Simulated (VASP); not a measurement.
# AgPdO2 (Pmmm) in VASP: a series of runs

Runs on AgPdO2. Level: LDA. Tasks: single point.

Program: VASP 6.6.1. These are calculated values, not measurements. Logs are shortened: lines on timing, memory, paths and dates and some standing lists are left out, and cuts for length are marked.

## (1) The cell of the first run

Symmetry: Pmmm, No. 47, orthorhombic system. Conventional cell: a = 3.005 Å, b = 3.347 Å, c = 5.423 Å, α = 90.00°, β = 90.00°, γ = 90.00°. Ag (site symmetry mmm) has 4 O at 2.17 Å and 2 Ag at 3.00 Å within 3.1 Å. Within 2.7 Å of Pd (site symmetry mmm) lie 4 O at 2.01 Å. O (site symmetry mm2) has 2 Pd at 2.01 Å and 2 Ag at 2.17 Å and 2 O at 2.67 to 2.75 Å within 2.8 Å.

## (2) Single point, LDA

INCAR

```
SYSTEM = AgPdO2
PREC = Accurate ; ENCUT = 520
EDIFF = 1E-6 ; ISMEAR = -1
SIGMA = 0.1 ; LREAL = .FALSE.
LASPH = .TRUE. ; NELM = 100
ALGO = Normal ; ISIF = 2
LWAVE = .FALSE. ; LCHARG = .FALSE.
NBANDS = 24
```

KPOINTS

```
regular mesh
0
G
  5 4 3
  0 0 0
```

POSCAR

```
AgPdO2
1.0
    3.0045100000      0.0000000000      0.0000000000
    0.0000000000      3.3471710000      0.0000000000
    0.0000000000      0.0000000000      5.4231400000
Ag Pd O
1 1 2
Direct
    0.5000000000      0.5000000000      0.5000000000
    0.0000000000      0.0000000000      0.0000000000
    0.5000000000      0.0000000000      0.2460430000
    0.5000000000      0.0000000000      0.7539570000
```

Potentials or basis: VASP PAW LDA potentials, release 64 (Ag, Pd, O).

On the command line:

```sh
$ cat potpaw_LDA.64/Ag/POTCAR potpaw_LDA.64/Pd/POTCAR potpaw_LDA.64/O/POTCAR > POTCAR
$ mpirun -np 1 vasp_std > vasp.out
```

OUTCAR:

```text
SYSTEM = AgPdO2
   PREC = Accurate
   ENCUT = 520
   EDIFF = 1E-6
   ISMEAR = -1
   LREAL = .FALSE.
   LASPH = .TRUE.
   NELM = 100
   ISIF = 2

 ion  position               nearest neighbor table
   1  0.500  0.500  0.500-   3 2.17   4 2.17   3 2.17   4 2.17   2 3.52   2 3.52   2 3.52   2 3.52
                             2 3.52   2 3.52   2 3.52   2 3.52
   2  0.000  0.000  0.000-   3 2.01   4 2.01   3 2.01   4 2.01   1 3.52   1 3.52   1 3.52   1 3.52
                             1 3.52   1 3.52   1 3.52   1 3.52
   3  0.500  0.000  0.246-   2 2.01   2 2.01   1 2.17   1 2.17
   4  0.500  0.000  0.754-   2 2.01   2 2.01   1 2.17   1 2.17

  LATTYP: Found a simple orthorhombic cell.
 ALAT       =     3.0045100000
 B/A-ratio  =     1.1140488799
 C/A-ratio  =     1.8049998169

  Lattice vectors:

 A1 = (   3.0045100000,   0.0000000000,   0.0000000000)
 A2 = (   0.0000000000,   3.3471710000,   0.0000000000)
 A3 = (   0.0000000000,   0.0000000000,   5.4231400000)

Analysis of symmetry for initial positions (statically):
=====================================================================
 Subroutine PRICEL returns:
 Original cell was already a primitive cell.

 Routine SETGRP: Setting up the symmetry group for a
 simple orthorhombic supercell.

 Subroutine GETGRP returns: Found  8 space group operations
 (whereof  8 operations were pure point group operations)
 out of a pool of  8 trial point group operations.

The static configuration has the point symmetry D_2h.

Analysis of symmetry for dynamics (positions and initial velocities):
=====================================================================
 Subroutine PRICEL returns:
 Original cell was already a primitive cell.

 Routine SETGRP: Setting up the symmetry group for a
 simple orthorhombic supercell.

 Subroutine GETGRP returns: Found  8 space group operations
 (whereof  8 operations were pure point group operations)
 out of a pool of  8 trial point group operations.

The dynamic configuration has the point symmetry D_2h.

 Subroutine INISYM returns: Found  8 space group operations
 (whereof  8 operations are pure point group operations),
 and found     1 'primitive' translations

----------------------------------------------------------------------------------------

                                     Primitive cell

  volume of cell :      54.5384

  direct lattice vectors                    reciprocal lattice vectors
     3.004510000  0.000000000  0.000000000     0.332832974  0.000000000  0.000000000
     0.000000000  3.347171000  0.000000000     0.000000000  0.298759759  0.000000000
     0.000000000  0.000000000  5.423140000     0.000000000  0.000000000  0.184395018

  length of vectors
     3.004510000  3.347171000  5.423140000     0.332832974  0.298759759  0.184395018

  position of ions in fractional coordinates (direct lattice)
     0.500000000  0.500000000  0.500000000
     0.000000000  0.000000000  0.000000000
     0.500000000  0.000000000  0.246043000
     0.500000000  0.000000000  0.753957000

  ion indices of the primitive-cell ions
   primitive index   ion index
                 1           1
                 2           2
                 3           3
                 4           4

----------------------------------------------------------------------------------------

 KPOINTS: regular mesh

Automatic generation of k-mesh.
 Grid dimensions read from file:
 generate k-points for:    5    4    3

 Generating k-lattice:

  Cartesian coordinates                     Fractional coordinates (reciprocal lattice)
     0.066566595  0.000000000  0.000000000     0.200000000  0.000000000  0.000000000
     0.000000000  0.074689940  0.000000000     0.000000000  0.250000000  0.000000000
     0.000000000  0.000000000  0.061465006     0.000000000  0.000000000  0.333333333

  Length of vectors
     0.066566595  0.074689940  0.061465006

  Shift w.r.t. Gamma in fractional coordinates (k-lattice)
     0.000000000  0.000000000  0.000000000

 Subroutine IBZKPT returns following result:
 ===========================================

 Found     18 irreducible k-points:

 Following reciprocal coordinates:
            Coordinates               Weight
  0.000000  0.000000  0.000000      1.000000
  0.200000  0.000000  0.000000      2.000000
  0.400000  0.000000  0.000000      2.000000
  0.000000  0.250000  0.000000      2.000000
  0.200000  0.250000  0.000000      4.000000
  0.400000  0.250000  0.000000      4.000000
[... 10 lines left out ...]
  0.200000  0.500000  0.333333      4.000000
  0.400000  0.500000  0.333333      4.000000
   k-points           NKPTS =     18   k-points in BZ     NKDIM =     18   number of bands    NBANDS=     24
   number of dos      NEDOS =    301   number of ions     NIONS =      4
   total plane-waves  NPLWV =  26880
   dimension x,y,z NGX =    24 NGY =   28 NGZ =   40
   dimension x,y,z NGXF=    48 NGYF=   56 NGZF=   80
   ions per type =               1   1   2
   NGX,Y,Z   is equivalent  to a cutoff of  13.28, 13.91, 12.26 a.u.
   NGXF,Y,Z  is equivalent  to a cutoff of  26.56, 27.81, 24.52 a.u.
 SYSTEM =  AgPdO2
   PREC   = accura    normal or accurate (medium, high low for compatibility)
   ISTART =      0    job   : 0-new  1-cont  2-samecut
   ICHARG =      2    charge: 1-file 2-atom 10-const
   ISPIN  =      1    spin polarized calculation?
   LNONCOLLINEAR =      F non collinear calculations
   LSORBIT =      F    spin-orbit coupling
   LASPH  =      T    aspherical Exc in radial PAW
   ENCUT  =  520.0 eV  38.22 Ry    6.18 a.u.   5.59  6.22 10.08*2*pi/ulx,y,z
   NELM   =    100;   NELMIN=  2; NELMDL= -5     # of ELM steps
   EDIFF  = 0.1E-05   stopping-criterion for ELM
   LREAL  =      F    real-space projection
   EDIFFG = 0.1E-04   stopping-criterion for IOM
   NSW    =      0    number of steps for IOM
   IBRION =     -1    ionic relax: 0-MD 1-quasi-New 2-CG
   NFREE  =      0    steps in history (QN), initial steepest desc. (CG)
   ISIF   =      2    stress and relaxation
   ISYM   =      2    0-nonsym 1-usesym 2-fastsym
   POTIM  = 0.5000    time-step for ionic-motion
   TEBEG  =    0.0;   TEEND  =   0.0 temperature during run
   PSTRESS=    0.0 pullay stress
   NELECT =      33.0000    total number of electrons
   NUPDOWN=      -1.0000    fix difference up-down
   EMIN   =  10.00;   EMAX   =-10.00  energy-range for DOS
   EFERMI =   0.00;   METHOD = LEGACY
   ISMEAR =    -1;   SIGMA  =   0.10  broadening in eV -4-tet -1-fermi 0-gaus
   EFERMI_NEDOS =   21; number of points for ismear=-14 and -15
   IALGO  =     38    algorithm
   IMIX   =      4    mixing-type and parameters
     AMIX     =   0.40;   BMIX     =  1.00
     AMIX_MAG =   1.60;   BMIX_MAG =  1.00
  volume/ion in A,a.u.               =      13.63        92.01
  Fermi-wavevector in a.u.,A,eV,Ry     =   1.384667  2.616641 26.086488  1.917303
  Thomas-Fermi vector in A             =   2.509150
   LORBIT       =      0    0 simple, 1 ext, 2 COOP (PROOUT), +10 PAW based schemes
   GGA     = CA    functional components
   LHFCALC =     F    Hartree Fock is set to
   AEXX    =    0.0000 exact exchange contribution
   IVDW    =     0    specifies the selected vdW correction
   LEPSILON=     F    determine dielectric tensor
   LRPA    =     F    only Hartree local field effects (RPA)
 non-spin polarized calculation
  energy-cutoff  :      520.00
  volume of cell :       54.54
 maximum number of plane-waves:      1488
 NGX is ok and might be reduce to    24

 number of electron      32.9999995 magnetization

 Free energy of the ion-electron system (eV)
  ---------------------------------------------------
  ext. energy  EPLUGINS =         0.00000000
  ---------------------------------------------------
  free energy    TOTEN  =       -23.01878249 eV

  energy without entropy =      -22.95641750  energy(sigma->0) =      -22.98759999

 E-fermi :   5.3865     XC(G=0): -11.7207

 val. band max:        5.3691951397   @ k =   0.2000   0.5000   0.3333
 cond. band min:       5.3882810332   @ k =   0.2000   0.2500   0.0000
 fundamental gap:      0.0190858935
 Fermi energy:         5.3865041004

 k-point     1 :       0.0000    0.0000    0.0000
  band No.  band energies     occupation
      1     -13.7522      2.00000
      2     -12.5815      2.00000
      3      -2.7153      2.00000
      4      -1.1397      2.00000
      5      -0.9760      2.00000
      6       0.5337      2.00000
[... 16 lines left out ...]
     23      18.4969      0.00000
     24      18.9005      0.00000

 k-point     2 :       0.2000    0.0000    0.0000
  band No.  band energies     occupation
      1     -13.5235      2.00000
      2     -12.6812      2.00000
      3      -2.2544      2.00000
      4      -1.0321      2.00000
      5      -0.8365      2.00000
      6       0.1821      2.00000
[... 16 lines left out ...]
     23      18.5980      0.00000
     24      18.6960      0.00000

 k-point     3 :       0.4000    0.0000    0.0000
  band No.  band energies     occupation
      1     -13.1265      2.00000
      2     -12.8405      2.00000
      3      -1.4419      2.00000
      4      -1.1422      2.00000
      5      -0.5923      2.00000
      6      -0.4848      2.00000
[... 16 lines left out ...]
     23      16.6651      0.00000
     24      17.4058      0.00000
[... 352 lines left out ...]
 k-point    17 :       0.2000    0.5000    0.3333
  band No.  band energies     occupation
      1     -13.1839      2.00000
      2     -12.8025      2.00000
      3      -1.3040      2.00000
      4      -1.2504      2.00000
      5      -0.9485      2.00000
      6       0.0587      2.00000
[... 16 lines left out ...]
     23      16.3952      0.00000
     24      17.9138      0.00000

 k-point    18 :       0.4000    0.5000    0.3333
  band No.  band energies     occupation
      1     -12.9475      2.00000
      2     -12.7980      2.00000
      3      -1.1523      2.00000
      4      -0.8219      2.00000
      5      -0.6161      2.00000
      6      -0.3060      2.00000
[... 16 lines left out ...]
     23      16.4922      0.00000
     24      16.7327      0.00000

------------------------ aborting loop because EDIFF is reached ----------------------------------------

  FORCE on cell =-STRESS in cart. coord.  units (eV):
  Direction    XX          YY          ZZ          XY          YZ          ZX
  --------------------------------------------------------------------------------------
  -------------------------------------------------------------------------------------
  Total       -2.6533473     -2.3096177     -3.0257034      0.0000000      0.0000000      0.0000000
  in kB      -77.9475221    -67.8497586    -88.8862460      0.0000000      0.0000000      0.0000000
  external PRESSURE =     -78.2278422 kB  Pullay stress =       0.0000000 kB

 VOLUME and BASIS-vectors are now :
 -----------------------------------------------------------------------------
  energy-cutoff  :      520.00
  volume of cell :       54.54
      direct lattice vectors                 reciprocal lattice vectors
     3.004510000  0.000000000  0.000000000     0.332832974  0.000000000  0.000000000
     0.000000000  3.347171000  0.000000000     0.000000000  0.298759759  0.000000000
     0.000000000  0.000000000  5.423140000     0.000000000  0.000000000  0.184395018

 POSITION                                       TOTAL-FORCE (eV/Angst)
 -----------------------------------------------------------------------------------
      1.50225      1.67359      2.71157         0.000000      0.000000     -0.000000
      0.00000      0.00000      0.00000         0.000000      0.000000     -0.000000
      1.50225      0.00000      1.33433         0.000000      0.000000     -0.217921
      1.50225      0.00000      4.08881         0.000000     -0.000000      0.217921
 -----------------------------------------------------------------------------------
    total drift:                                0.000000      0.000000     -0.000000

  FREE ENERGIE OF THE ION-ELECTRON SYSTEM (eV)
  ---------------------------------------------------
  free  energy   TOTEN  =       -23.0187824892 eV

  energy  without entropy=      -22.9564174999  energy(sigma->0) =      -22.98759999
```

It took 8.1 s on 1 thread of Intel Xeon 6975P-C (Granite Rapids), shared host; peak memory 0.16 GiB.

What came out:

```yaml
Free_energy: -23.0188 eV
Pressure: -7.8 GPa
Largest_force: 0.218 eV/Å
Band_gap_on_the_k_mesh: zero (an odd number of electrons rules out a gap without spin polarisation)
```

Forces in eV/Å, atoms in the order of the input:
```
Ag   0.000  0.000  0.000
Pd   0.000  0.000  0.000
O    0.000  0.000 -0.218
O    0.000  0.000  0.218
```

Stress tensor (GPa, compression positive):
```
-7.79  0.00  0.00
 0.00 -6.78  0.00
 0.00  0.00 -8.89
```

Levels at points of the mesh, in eV from the Fermi level:
```csv
k point,band 14,band 15,band 16,band 17,band 18,band 19
"(0.00, 0.00, 0.00)",-2.27,-1.77,-1.28,0.93,1.36,2.23
"(0.00, 0.50, 0.00)",-2.01,-0.82,-0.48,-0.35,2.10,4.35
```

Caveat: the k points lie up to 0.47 Å⁻¹ apart, too coarse for converged energies and pressures of a metal; an odd number of electrons without spin polarisation forces a metal; a magnetic or distorted state may lie lower.

## (3) Single point, LDA

INCAR

```
SYSTEM = AgPdO2
ALGO = Normal ; EDIFF = 1E-6
ENCUT = 520 ; GGA = CA
ISIF = 2 ; ISMEAR = -1
LASPH = .TRUE. ; LCHARG = .FALSE.
LREAL = .FALSE. ; LWAVE = .FALSE.
NBANDS = 24 ; NELM = 100
PREC = Accurate ; SIGMA = 0.1
```

KPOINTS

```
k-points
0
G
  6 5 3
  0 0 0
```

POSCAR is that of step 2.

Potentials or basis: VASP PAW LDA potentials, release 64 (Ag, Pd, O).

On the command line:

```sh
$ cat potpaw_LDA.64/Ag/POTCAR potpaw_LDA.64/Pd/POTCAR potpaw_LDA.64/O/POTCAR > POTCAR
$ mpirun -np 1 vasp_std > vasp.out
```

Wall time 10 s (1 thread of Intel Xeon 6975P-C (Granite Rapids), shared host); peak memory 0.16 GiB.

Results (log left out):

| Item | Value |
| --- | --- |
| Free energy | -23.0063 eV |
| Pressure | -7.8 GPa |
| Largest force | 0.194 eV/Å |
| Band gap on the k mesh | zero (an odd number of electrons rules out a gap without spin polarisation) |

Forces in eV/Å, atoms in the order of the input:
```
Ag   0.000  0.000  0.000
Pd   0.000  0.000  0.000
O    0.000  0.000 -0.194
O    0.000  0.000  0.194
```

Stress tensor (GPa, compression positive):
```
-7.98  0.00  0.00
 0.00 -6.29  0.00
 0.00  0.00 -9.26
```

Levels at points of the mesh, in eV from the Fermi level:
```
           k point  band 12  band 13  band 14  band 15  band 16  band 17  band 18  band 19  band 20  band 21
(0.00, 0.00, 0.00)    -2.99    -2.69    -2.20    -1.68    -1.21     0.98     1.42     2.30     5.20     7.68
(0.50, 0.00, 0.00)    -2.60    -2.00    -1.71    -1.32    -0.67     0.18     1.86     4.01     5.51     7.25
```

Caveat: the k points lie up to 0.39 Å⁻¹ apart, too coarse for converged energies and pressures of a metal; an odd number of electrons without spin polarisation forces a metal; a magnetic or distorted state may lie lower.

## (4) Single point, LDA

INCAR

```
PREC = Accurate
ENCUT = 520
EDIFF = 1E-7
ISMEAR = -1
SIGMA = 0.1
LREAL = False
LASPH = True
NELM = 80
ALGO = Normal
ISIF = 2
LWAVE = False
LCHARG = False
NBANDS = 24
```

KPOINTS

```
regular mesh
0
Gamma
  7 6 4
```

POSCAR is that of step 3.

On the command line:

```sh
$ cat potpaw_LDA.64/Ag/POTCAR potpaw_LDA.64/Pd/POTCAR potpaw_LDA.64/O/POTCAR > POTCAR
$ mpirun -np 1 vasp_std > vasp.out
```

Run time: 22 s. Hardware: 1 thread of Intel Xeon 6975P-C (Granite Rapids), shared host; peak memory 0.19 GiB.

Results (log left out):

| Property | Result |
| --- | --- |
| Free energy | -23.0202 eV |
| Pressure | -7.9 GPa |
| Largest force | 0.187 eV/Å |
| Band gap on the k mesh | zero (an odd number of electrons rules out a gap without spin polarisation) |

Forces in eV/Å, atoms in the order of the input:
```
Ag   0.000  0.000  0.000
Pd   0.000  0.000  0.000
O    0.000  0.000 -0.187
O    0.000  0.000  0.187
```

Stress tensor (GPa, compression positive):
```
-7.97  0.00  0.00
 0.00 -6.68  0.00
 0.00  0.00 -9.08
```

Levels at points of the mesh, in eV from the Fermi level:
| k point | band 12 | band 13 | band 14 | band 15 | band 16 | band 17 | band 18 | band 19 | band 20 | band 21 |
| --- | --- | --- | --- | --- | --- | --- | --- | --- | --- | --- |
| (0.00, 0.00, 0.00) | -3.04 | -2.71 | -2.24 | -1.73 | -1.24 | 0.95 | 1.39 | 2.27 | 5.16 | 7.65 |
| (0.00, 0.50, 0.00) | -2.23 | -2.05 | -1.98 | -0.80 | -0.44 | -0.33 | 2.13 | 4.38 | 4.75 | 5.73 |
| (0.00, 0.00, 0.50) | -2.87 | -2.09 | -1.74 | -1.59 | -0.63 | -0.20 | 1.89 | 2.89 | 4.06 | 11.23 |
| (0.00, 0.50, 0.50) | -2.97 | -2.97 | -2.00 | -1.34 | -1.18 | 0.35 | 2.25 | 4.30 | 4.86 | 7.04 |

Caveat: the cell stands under tension; an odd number of electrons without spin polarisation forces a metal; a magnetic or distorted state may lie lower.

## (5) The runs side by side

```csv
k mesh,gap on the mesh (eV),pressure (GPa),largest force (eV/Å)
5 × 4 × 3,none,-7.8,0.22
6 × 5 × 3,none,-7.8,0.19
7 × 6 × 4,none,-7.9,0.19
```

Alike in all rows: task single point; level LDA; potentials or basis VASP PAW LDA potentials, release 64 (Ag, Pd, O); no spin polarisation; cell as given; cutoff (eV) 520; smearing fermi-dirac 0.1 eV.

Caveats: some runs use coarse meshes; an odd number of electrons without spin polarisation forces a metal; a magnetic or distorted state may lie lower; the cell stands under tension (at least some runs).

Absolute energies hang on the potentials; compare differences alone.

The gap in the log of VASP goes by the Fermi energy; the results here count the filled bands.